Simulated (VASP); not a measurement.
# ZnSe4 (P-6m2) in VASP: single point with PBE

Aim: the single point of ZnSe4 with PBE.

Program: VASP 6.6.1. These are calculated values, not measurements. Logs are shortened: lines on timing, memory, paths and dates and some standing lists are left out, and cuts for length are marked.

### Step 1. The cell of the first run

The structure is hexagonal, space group P-6m2 (No. 187). Conventional cell: a = 5.261 Å, b = 5.261 Å, c = 8.312 Å, α = 90.00°, β = 90.00°, γ = 120.00°. Zn (site symmetry -6m2) has 2 Se at 2.24 Å within 3.0 Å. Within 3.0 Å of Se (site symmetry 3m) lie 1 Zn at 2.24 Å. Se (site symmetry 3m) has 1 Se at 2.22 Å within 2.9 Å.

The cell was generated, and may not be a known phase.

### Step 2. Single point, PBE

INCAR

```
SYSTEM = ZnSe4
ALGO = Normal
EDIFF = 1E-6
ENCUT = 500
GGA = PE
GGA_COMPAT = .FALSE.
ISIF = 2
ISMEAR = 0
LASPH = .TRUE.
LCHARG = .FALSE.
LREAL = .FALSE.
LWAVE = .FALSE.
NBANDS = 26
NELM = 120
PREC = Accurate
SIGMA = 0.2
```

KPOINTS

```
k-points
0
G
  4 4 2
  0 0 0
```

POSCAR

```
ZnSe4
1.0
    5.2606722860      0.0000000000      0.0000000000
   -2.6303361430      4.5558758406      0.0000000000
    0.0000000000      0.0000000000      8.3123854215
Zn Se
1 4
Direct
    0.3333333333      0.6666666667      0.0000000000
    0.3333333333      0.6666666667      0.7300452488
    0.3333333333      0.6666666667      0.2699547512
    0.0000000000      0.0000000000      0.8667389104
    0.0000000000      0.0000000000      0.1332610896
```

Potentials or basis: VASP PAW PBE potentials, release 64 (Zn, Se).

Started as:

```
> cat potpaw_PBE.64/Zn/POTCAR potpaw_PBE.64/Se/POTCAR > POTCAR
> mpirun -np 1 vasp_std > vasp.out
```

OUTCAR:

```text
SYSTEM = ZnSe4
   EDIFF = 1E-6
   ENCUT = 500
   GGA = PE
   ISIF = 2
   ISMEAR = 0
   LASPH = .TRUE.
   LREAL = .FALSE.
   NELM = 120
   PREC = Accurate

 ion  position               nearest neighbor table
   1  0.333  0.667  0.000-   2 2.24   3 2.24
   2  0.333  0.667  0.730-   1 2.24
   3  0.333  0.667  0.270-   1 2.24
   4  0.000  0.000  0.867-   5 2.22
   5  0.000  0.000  0.133-   4 2.22

  LATTYP: Found a hexagonal cell.
 ALAT       =     5.2606722860
 C/A-ratio  =     1.5800994568

  Lattice vectors:

 A1 = (   5.2606722860,   0.0000000000,   0.0000000000)
 A2 = (  -2.6303361430,   4.5558758406,   0.0000000000)
 A3 = (   0.0000000000,   0.0000000000,   8.3123854215)

Analysis of symmetry for initial positions (statically):
=====================================================================
 Subroutine PRICEL returns:
 Original cell was already a primitive cell.

 Routine SETGRP: Setting up the symmetry group for a
 hexagonal supercell.

 Subroutine GETGRP returns: Found 12 space group operations
 (whereof 12 operations were pure point group operations)
 out of a pool of 24 trial point group operations.

The static configuration has the point symmetry D_3h.

Analysis of symmetry for dynamics (positions and initial velocities):
=====================================================================
 Subroutine PRICEL returns:
 Original cell was already a primitive cell.

 Routine SETGRP: Setting up the symmetry group for a
 hexagonal supercell.

 Subroutine GETGRP returns: Found 12 space group operations
 (whereof 12 operations were pure point group operations)
 out of a pool of 24 trial point group operations.

The dynamic configuration has the point symmetry D_3h.

 Subroutine INISYM returns: Found 12 space group operations
 (whereof 12 operations are pure point group operations),
 and found     1 'primitive' translations

----------------------------------------------------------------------------------------

                                     Primitive cell

  volume of cell :     199.2227

  direct lattice vectors                    reciprocal lattice vectors
     5.260672286  0.000000000  0.000000000     0.190089773  0.109748382  0.000000000
    -2.630336143  4.555875841  0.000000000     0.000000000  0.219496763  0.000000000
     0.000000000  0.000000000  8.312385422     0.000000000  0.000000000  0.120302410

  length of vectors
     5.260672286  5.260672286  8.312385422     0.219496763  0.219496763  0.120302410

  position of ions in fractional coordinates (direct lattice)
     0.333333333  0.666666667  0.000000000
     0.333333333  0.666666667  0.730045249
     0.333333333  0.666666667  0.269954751
     0.000000000  0.000000000  0.866738910
     0.000000000  0.000000000  0.133261090

  ion indices of the primitive-cell ions
   primitive index   ion index
                 1           1
                 2           2
                 3           3
                 4           4
                 5           5

----------------------------------------------------------------------------------------

 KPOINTS: k-points

Automatic generation of k-mesh.
 Grid dimensions read from file:
 generate k-points for:    4    4    2

 Generating k-lattice:

  Cartesian coordinates                     Fractional coordinates (reciprocal lattice)
     0.047522443  0.027437095  0.000000000     0.250000000  0.000000000  0.000000000
     0.000000000  0.054874191  0.000000000     0.000000000  0.250000000  0.000000000
     0.000000000  0.000000000  0.060151205     0.000000000  0.000000000  0.500000000

  Length of vectors
     0.054874191  0.054874191  0.060151205

  Shift w.r.t. Gamma in fractional coordinates (k-lattice)
     0.000000000  0.000000000  0.000000000

 Subroutine IBZKPT returns following result:
 ===========================================

 Found      8 irreducible k-points:

 Following reciprocal coordinates:
            Coordinates               Weight
  0.000000  0.000000  0.000000      1.000000
  0.250000  0.000000  0.000000      6.000000
  0.500000  0.000000  0.000000      3.000000
  0.250000  0.250000  0.000000      6.000000
  0.000000  0.000000  0.500000      1.000000
  0.250000  0.000000  0.500000      6.000000
  0.500000  0.000000  0.500000      3.000000
  0.250000  0.250000  0.500000      6.000000
   k-points           NKPTS =      8   k-points in BZ     NKDIM =      8   number of bands    NBANDS=     26
   number of dos      NEDOS =    301   number of ions     NIONS =      5
   total plane-waves  NPLWV = 102400
   dimension x,y,z NGX =    40 NGY =   40 NGZ =   64
   dimension x,y,z NGXF=    80 NGYF=   80 NGZF=  128
   ions per type =               1   4
   NGX,Y,Z   is equivalent  to a cutoff of  12.64, 12.64, 12.80 a.u.
   NGXF,Y,Z  is equivalent  to a cutoff of  25.28, 25.28, 25.60 a.u.
 SYSTEM =  ZnSe4
   PREC   = accura    normal or accurate (medium, high low for compatibility)
   ISTART =      0    job   : 0-new  1-cont  2-samecut
   ICHARG =      2    charge: 1-file 2-atom 10-const
   ISPIN  =      1    spin polarized calculation?
   LNONCOLLINEAR =      F non collinear calculations
   LSORBIT =      F    spin-orbit coupling
   LASPH  =      T    aspherical Exc in radial PAW
   ENCUT  =  500.0 eV  36.75 Ry    6.06 a.u.   9.59  9.59 15.16*2*pi/ulx,y,z
   NELM   =    120;   NELMIN=  2; NELMDL= -5     # of ELM steps
   EDIFF  = 0.1E-05   stopping-criterion for ELM
   LREAL  =      F    real-space projection
   EDIFFG = 0.1E-04   stopping-criterion for IOM
   NSW    =      0    number of steps for IOM
   IBRION =     -1    ionic relax: 0-MD 1-quasi-New 2-CG
   NFREE  =      0    steps in history (QN), initial steepest desc. (CG)
   ISIF   =      2    stress and relaxation
   ISYM   =      2    0-nonsym 1-usesym 2-fastsym
   POTIM  = 0.5000    time-step for ionic-motion
   TEBEG  =    0.0;   TEEND  =   0.0 temperature during run
   PSTRESS=    0.0 pullay stress
   NELECT =      36.0000    total number of electrons
   NUPDOWN=      -1.0000    fix difference up-down
   EMIN   =  10.00;   EMAX   =-10.00  energy-range for DOS
   EFERMI =   0.00;   METHOD = LEGACY
   ISMEAR =     0;   SIGMA  =   0.20  broadening in eV -4-tet -1-fermi 0-gaus
   EFERMI_NEDOS =   21; number of points for ismear=-14 and -15
   IALGO  =     38    algorithm
   IMIX   =      4    mixing-type and parameters
     AMIX     =   0.40;   BMIX     =  1.00
     AMIX_MAG =   1.60;   BMIX_MAG =  1.00
  volume/ion in A,a.u.               =      39.84       268.88
  Fermi-wavevector in a.u.,A,eV,Ry     =   0.925542  1.749021 11.655128  0.856628
  Thomas-Fermi vector in A             =   2.051407
   LORBIT       =      0    0 simple, 1 ext, 2 COOP (PROOUT), +10 PAW based schemes
   GGA     = PE    functional components
   LHFCALC =     F    Hartree Fock is set to
   AEXX    =    0.0000 exact exchange contribution
   IVDW    =     0    specifies the selected vdW correction
   LEPSILON=     F    determine dielectric tensor
   LRPA    =     F    only Hartree local field effects (RPA)
 non-spin polarized calculation
 Gauss-broadening in eV      SIGMA  =   0.20
  energy-cutoff  :      500.00
  volume of cell :      199.22
 maximum number of plane-waves:      5107
 NGX is ok and might be reduce to    40

 number of electron      35.9999996 magnetization

 Free energy of the ion-electron system (eV)
  ---------------------------------------------------
  ext. energy  EPLUGINS =         0.00000000
  ---------------------------------------------------
  free energy    TOTEN  =       -13.57980887 eV

  energy without entropy =      -13.50241857  energy(sigma->0) =      -13.54111372

 E-fermi :  -0.5578     XC(G=0):  -6.8176

 val. band max:       -0.5989055236   @ k =   0.2500   0.2500   0.5000
 cond. band min:      -0.5509605213   @ k =   0.2500   0.2500   0.5000
 fundamental gap:      0.0479450023
 Fermi energy:        -0.5577615040

 k-point     1 :       0.0000    0.0000    0.0000
  band No.  band energies     occupation
      1     -15.6886      2.00000
      2     -12.8075      2.00000
      3     -12.5861      2.00000
      4     -11.1828      2.00000
      5      -7.2540      2.00000
      6      -7.2107      2.00000
[... 18 lines left out ...]
     25       5.3349      0.00000
     26       5.8984      0.00000

 k-point     2 :       0.2500    0.0000    0.0000
  band No.  band energies     occupation
      1     -15.6420      2.00000
      2     -12.6546      2.00000
      3     -12.6458      2.00000
      4     -11.4139      2.00000
      5      -7.2646      2.00000
      6      -7.2152      2.00000
[... 18 lines left out ...]
     25       5.2870      0.00000
     26       7.0214      0.00000

 k-point     3 :       0.5000    0.0000    0.0000
  band No.  band energies     occupation
      1     -15.5932      2.00000
      2     -12.7258      2.00000
      3     -12.3913      2.00000
      4     -11.7352      2.00000
      5      -7.2703      2.00000
      6      -7.2197      2.00000
[... 18 lines left out ...]
     25       5.2625      0.00000
     26       6.2041      0.00000

 k-point     4 :       0.2500    0.2500    0.0000
  band No.  band energies     occupation
      1     -15.5933      2.00000
      2     -12.7253      2.00000
      3     -12.3924      2.00000
      4     -11.7335      2.00000
      5      -7.2705      2.00000
      6      -7.2248      2.00000
[... 18 lines left out ...]
     25       5.1230      0.00000
     26       6.4775      0.00000

 k-point     5 :       0.0000    0.0000    0.5000
  band No.  band energies     occupation
      1     -15.6869      2.00000
      2     -12.8678      2.00000
      3     -12.5044      2.00000
      4     -11.2299      2.00000
      5      -7.2111      2.00000
      6      -7.2111      2.00000
[... 18 lines left out ...]
     25       5.0552      0.00000
     26       5.9828      0.00000

 k-point     6 :       0.2500    0.0000    0.5000
  band No.  band energies     occupation
      1     -15.6409      2.00000
      2     -12.7109      2.00000
      3     -12.5749      2.00000
      4     -11.4528      2.00000
      5      -7.2157      2.00000
      6      -7.2073      2.00000
[... 18 lines left out ...]
     25       5.5595      0.00000
     26       6.6335      0.00000

 k-point     7 :       0.5000    0.0000    0.5000
  band No.  band energies     occupation
      1     -15.5928      2.00000
      2     -12.6479      2.00000
      3     -12.4725      2.00000
      4     -11.7550      2.00000
      5      -7.2203      2.00000
      6      -7.2158      2.00000
[... 18 lines left out ...]
     25       5.7881      0.00000
     26       5.8612      0.00000

 k-point     8 :       0.2500    0.2500    0.5000
  band No.  band energies     occupation
      1     -15.5929      2.00000
      2     -12.6474      2.00000
      3     -12.4735      2.00000
      4     -11.7534      2.00000
      5      -7.2255      2.00000
      6      -7.2166      2.00000
[... 18 lines left out ...]
     25       5.7127      0.00000
     26       5.8165      0.00000

------------------------ aborting loop because EDIFF is reached ----------------------------------------

  FORCE on cell =-STRESS in cart. coord.  units (eV):
  Direction    XX          YY          ZZ          XY          YZ          ZX
  --------------------------------------------------------------------------------------
  -------------------------------------------------------------------------------------
  Total        0.5602010      0.5602010      0.9573588      0.0000000     -0.0000000      0.0000000
  in kB        4.5052167      4.5052167      7.6992161      0.0000000     -0.0000000      0.0000000
  external PRESSURE =       5.5698832 kB  Pullay stress =       0.0000000 kB

 VOLUME and BASIS-vectors are now :
 -----------------------------------------------------------------------------
  energy-cutoff  :      500.00
  volume of cell :      199.22
      direct lattice vectors                 reciprocal lattice vectors
     5.260672286  0.000000000  0.000000000     0.190089773  0.109748382  0.000000000
    -2.630336143  4.555875841  0.000000000     0.000000000  0.219496763  0.000000000
     0.000000000  0.000000000  8.312385422     0.000000000  0.000000000  0.120302410

 POSITION                                       TOTAL-FORCE (eV/Angst)
 -----------------------------------------------------------------------------------
     -0.00000      3.03725      0.00000        -0.000000      0.000000     -0.000000
     -0.00000      3.03725      6.06842         0.000000      0.000000     -0.125845
     -0.00000      3.03725      2.24397         0.000000     -0.000000      0.125845
      0.00000      0.00000      7.20467        -0.000000      0.000000     -0.111664
      0.00000      0.00000      1.10772        -0.000000      0.000000      0.111664
 -----------------------------------------------------------------------------------
    total drift:                                0.000002     -0.000001     -0.000000

  FREE ENERGIE OF THE ION-ELECTRON SYSTEM (eV)
  ---------------------------------------------------
  free  energy   TOTEN  =       -13.5798088689 eV

  energy  without entropy=      -13.5024185662  energy(sigma->0) =      -13.54111372
```

Run time: 68 s. Hardware: 1 thread of Intel Xeon 8481C, shared host; peak memory 0.3 GiB.

What came out:

```
Free energy            : -13.5798 eV
Pressure               : 0.6 GPa
Largest force          : 0.126 eV/Å
Band gap on the k mesh : 0.05 eV
```

Forces in eV/Å, atoms in the order of the input:
```
Zn   0.000  0.000  0.000
Se   0.000  0.000 -0.126
Se   0.000  0.000  0.126
Se   0.000  0.000 -0.112
Se   0.000  0.000  0.112
```

A k mesh can miss the band edges.
